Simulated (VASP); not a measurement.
ZnS, 4 atoms in the cell. The structure is hexagonal, space group P6_3mc (No. 186). Conventional cell: a = 3.807 Å, b = 3.807 Å, c = 6.248 Å, α = 90.00°, β = 90.00°, γ = 120.00°. Within 3.1 Å of Zn (site symmetry 3m) lie 4 S at 2.33 to 2.34 Å. S (site symmetry 3m) has 4 Zn at 2.33 to 2.34 Å within 3.1 Å. 

| Property | Result |
| --- | --- |
| Program | VASP 6.6.1 |
| Task | single point |
| Functional | PBE |
| Dispersion | D3(BJ) |
| Potentials or basis | VASP PAW PBE potentials, release 64 (Zn, S) |
| Cutoff | 500 eV |
| k mesh | 12 × 12 × 6 |
| Occupations | gaussian, width 0.05 eV |
| Spin | no spin polarisation |
| Dipole correction | no |
| Further INCAR settings | ALGO = Normal; EDIFF = 1e-06; NBANDS = 26 |

Potentials or basis: VASP PAW PBE potentials, release 64 (Zn, S).

Launch:

```console
$ cat potpaw_PBE.64/Zn/POTCAR potpaw_PBE.64/S/POTCAR > POTCAR
$ mpirun -np 1 vasp_std > vasp.out
```

Hardware: 1 thread of Intel Xeon 8259CL, on a shared host.

Estimate the wall time of this run.

Run time: 5 min on 1 thread of Intel Xeon 8259CL, with other jobs on the host, peak memory 0.24 GiB. Counts: scf iterations 14, k points 76.
